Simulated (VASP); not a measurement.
# Zr3WSe2 (an interface model) in VASP: single point with PBEsol+D3(BJ)

Aim: the single point of Zr3WSe2 (an interface model) with PBEsol+D3(BJ).

All numbers are computed with VASP 6.6.1; they aren't measurements. Logs are shortened: lines on timing, memory, paths and dates and some standing lists are left out, and cuts for length are marked.

**1. The cell of the first run**

The cell holds layers of an interface, 6 atoms: a = 3.140 Å, b = 3.140 Å, c = 25.290 Å, α = 90.00°, β = 90.00°, γ = 120.00°.

**2. Single point, PBEsol+D3(BJ)**

Input file INCAR:

```
SYSTEM = Zr3WSe2
PREC = Accurate ; ENCUT = 400
EDIFF = 1E-6 ; ISMEAR = 1
SIGMA = 0.1 ; LREAL = .FALSE.
LASPH = .TRUE. ; NELM = 120
ALGO = Normal ; ISIF = 2
LWAVE = .FALSE. ; LCHARG = .FALSE.
LDIPOL = .TRUE. ; IDIPOL = 3
DIPOL = 0.5 0.5 0.513 ; GGA = PS
IVDW = 12 ; NBANDS = 40
GGA_COMPAT = .FALSE. ; NELMDL = -8
```

Input file KPOINTS:

```
regular mesh
0
G
  12 12 1
  0 0 0
```

Input file POSCAR:

```
Zr3WSe2
1.0
    1.5699717521      2.7192708412      0.0000000000
   -3.1399435043      0.0000000000      0.0000000000
    0.0000000000      0.0000000000     25.2898154913
Zr Se W
3 2 1
Direct
    0.3333333333      0.6666666667      0.2767912642
    0.6666666667      0.3333333333      0.3738302912
    0.3333333333      0.6666666667      0.4754246804
    0.3333333333      0.6666666667      0.5828656169
    0.3333333333      0.6666666667      0.7198958853
    1.0000000000      0.0000000000      0.6519853680
```

Potentials or basis: VASP PAW PBE potentials, release 64 (Zr_sv, Se, W_sv).

On the command line:

```
$ cat potpaw_PBE.64/Zr_sv/POTCAR potpaw_PBE.64/Se/POTCAR potpaw_PBE.64/W_sv/POTCAR > POTCAR
$ mpirun -np 1 vasp_std > vasp.out
```

OUTCAR:

```text
SYSTEM = Zr3WSe2
   PREC = Accurate
   ENCUT = 400
   EDIFF = 1E-6
   ISMEAR = 1
   LREAL = .FALSE.
   LASPH = .TRUE.
   NELM = 120
   ISIF = 2
   GGA = PS
   IVDW = 12
   NELMDL = -8
 IVDW          = 12

 ion  position               nearest neighbor table
   1  0.333  0.667  0.277-   2 3.05   2 3.05   2 3.05
   2  0.667  0.333  0.374-   1 3.05   1 3.05   1 3.05   3 3.14   3 3.14   3 3.14
   3  0.333  0.667  0.475-   4 2.72   2 3.14   2 3.14   2 3.14
   4  0.333  0.667  0.583-   6 2.52   6 2.52   6 2.52   3 2.72
   5  0.333  0.667  0.720-   6 2.50   6 2.50   6 2.50
   6  0.000  0.000  0.652-   5 2.50   5 2.50   5 2.50   4 2.52   4 2.52   4 2.52

  LATTYP: Found a hexagonal cell.
 ALAT       =     3.1399435043
 C/A-ratio  =     8.0542262804

  Lattice vectors:

 A1 = (   1.5699717521,   2.7192708412,   0.0000000000)
 A2 = (  -3.1399435043,   0.0000000000,   0.0000000000)
 A3 = (   0.0000000000,   0.0000000000,  25.2898154913)

Analysis of symmetry for initial positions (statically):
=====================================================================
 Subroutine PRICEL returns:
 Original cell was already a primitive cell.

 Routine SETGRP: Setting up the symmetry group for a
 hexagonal supercell.

 Subroutine GETGRP returns: Found  6 space group operations
 (whereof  6 operations were pure point group operations)
 out of a pool of 24 trial point group operations.

The static configuration has the point symmetry C_3v.

Analysis of symmetry for dynamics (positions and initial velocities):
=====================================================================
 Subroutine PRICEL returns:
 Original cell was already a primitive cell.

 Routine SETGRP: Setting up the symmetry group for a
 hexagonal supercell.

 Subroutine GETGRP returns: Found  6 space group operations
 (whereof  6 operations were pure point group operations)
 out of a pool of 24 trial point group operations.

The dynamic configuration has the point symmetry C_3v.

 Subroutine INISYM returns: Found  6 space group operations
 (whereof  6 operations are pure point group operations),
 and found     1 'primitive' translations

----------------------------------------------------------------------------------------

                                     Primitive cell

  volume of cell :     215.9335

  direct lattice vectors                    reciprocal lattice vectors
     1.569971752  2.719270841  0.000000000     0.000000000  0.367745642  0.000000000
    -3.139943504  0.000000000  0.000000000    -0.318477068  0.183872821  0.000000000
[... 100 lines left out ...]
   EMIN   =  10.00;   EMAX   =-10.00  energy-range for DOS
   EFERMI =   0.00;   METHOD = LEGACY
   ISMEAR =     1;   SIGMA  =   0.10  broadening in eV -4-tet -1-fermi 0-gaus
   EFERMI_NEDOS =   21; number of points for ismear=-14 and -15
   IALGO  =     38    algorithm
   IMIX   =      4    mixing-type and parameters
     AMIX     =   0.40;   BMIX     =  1.00
     AMIX_MAG =   1.60;   BMIX_MAG =  1.00
  volume/ion in A,a.u.               =      35.99       242.87
  Fermi-wavevector in a.u.,A,eV,Ry     =   1.080021  2.040943 15.870443  1.166445
  Thomas-Fermi vector in A             =   2.216001
   LORBIT       =      0    0 simple, 1 ext, 2 COOP (PROOUT), +10 PAW based schemes
   GGA     = PS    functional components
   LHFCALC =     F    Hartree Fock is set to
   AEXX    =    0.0000 exact exchange contribution
   IVDW    =    12    specifies the selected vdW correction
   LEPSILON=     F    determine dielectric tensor
   LRPA    =     F    only Hartree local field effects (RPA)
 non-spin polarized calculation
 Methfessel and Paxton  Order N= 1 SIGMA  =   0.10
  energy-cutoff  :      400.00
  volume of cell :      215.93
 maximum number of plane-waves:      3943
   NGX = 11   NGY = 11   NGZ = 83

 dipolmoment           0.000000      0.000000      0.001666 electrons x Angstroem

 number of electron      61.9999999 magnetization

 dipolmoment           0.000000      0.000000     -0.008258 electrons x Angstroem

 Free energy of the ion-electron system (eV)
  ---------------------------------------------------
  ext. energy  EPLUGINS =         0.00000000
  ---------------------------------------------------
  free energy    TOTEN  =       -49.09021054 eV

  energy without entropy =      -49.09439109  energy(sigma->0) =      -49.09160405

 E-fermi :   2.9756     XC(G=0):  -7.0061

 val. band max:        2.9739581851   @ k =   0.0000   0.0000   0.0000
 cond. band min:       3.0202620154   @ k =   0.2500   0.0000   0.0000
 fundamental gap:      0.0463038304
 Fermi energy:         2.9755504336

 k-point     1 :       0.0000    0.0000    0.0000
  band No.  band energies     occupation
      1     -71.5351      2.00000
      2     -45.6209      2.00000
      3     -45.5042      2.00000
      4     -45.1677      2.00000
      5     -35.8864      2.00000
      6     -35.6132      2.00000
[... 806 lines left out ...]
     39       5.4362      0.00000
     40       6.5833      0.00000

------------------------ aborting loop because EDIFF is reached ----------------------------------------

 vacuum level on the upper side and lower side of the slab       (xc-potential included)        -0.377        -0.253

 Edisp (eV)   -2.68904

 E8    (eV) :    -1.9306

  FORCE on cell =-STRESS in cart. coord.  units (eV):
  Direction    XX          YY          ZZ          XY          YZ          ZX
  --------------------------------------------------------------------------------------
  -------------------------------------------------------------------------------------
  Total       0.12358     0.12358     0.07702    -0.00000    -0.00000    -0.00000
  in kB       0.91695     0.91695     0.57144    -0.00000    -0.00000    -0.00000
  external pressure =        0.80 kB  Pullay stress =        0.00 kB

 VOLUME and BASIS-vectors are now :
 -----------------------------------------------------------------------------
  energy-cutoff  :      400.00
  volume of cell :      215.93
      direct lattice vectors                 reciprocal lattice vectors
     1.569971752  2.719270841  0.000000000     0.000000000  0.367745642  0.000000000
    -3.139943504  0.000000000  0.000000000    -0.318477068  0.183872821  0.000000000
     0.000000000  0.000000000 25.289815491     0.000000000  0.000000000  0.039541609

 POSITION                                       TOTAL-FORCE (eV/Angst)
 -----------------------------------------------------------------------------------
     -1.56997      0.90642      7.00000         0.000000      0.000000     -0.006223
      0.00000      1.81285      9.45410         0.000000      0.000000      0.001297
     -1.56997      0.90642     12.02340         0.000000      0.000000     -0.004668
     -1.56997      0.90642     14.74056        -0.000000     -0.000000     -0.049779
     -1.56997      0.90642     18.20603        -0.000000     -0.000000      0.069274
      0.00000      0.00000     16.48859         0.000000      0.000000     -0.009900
 -----------------------------------------------------------------------------------
    total drift:                                0.000001      0.000001     -0.000192

  FREE ENERGIE OF THE ION-ELECTRON SYSTEM (eV)
  ---------------------------------------------------
  free  energy   TOTEN  =       -51.7792475162 eV

  energy  without entropy=      -51.7834280658  energy(sigma->0) =      -51.78064103

 vacuum level on the upper side and lower side of the slab         6.975         7.102
```

Run time: 9.4 min. Hardware: 1 thread of Intel Xeon (Emerald Rapids), shared host; peak memory 0.31 GiB.

What came out:

```
Free energy                : -51.7792 eV
Largest force              : 0.069 eV/Å
Band gap on the k mesh     : zero (bands 31 and 32 overlap by 1.27 eV)
Dispersion energy per atom : -0.448 eV
```

Forces on the atoms (eV/Å):
```
Zr   0.000  0.000 -0.006
Zr   0.000  0.000  0.001
Zr   0.000  0.000 -0.005
Se   0.000  0.000 -0.050
Se   0.000  0.000  0.069
W    0.000  0.000 -0.010
```

Caveat: the PAW data sets were made with another functional, which shifts forces and pressure a little; spin-orbit coupling is left out, which moves the levels of the heavy elements.

The gap in the log of VASP goes by the Fermi energy; the results here count the filled bands.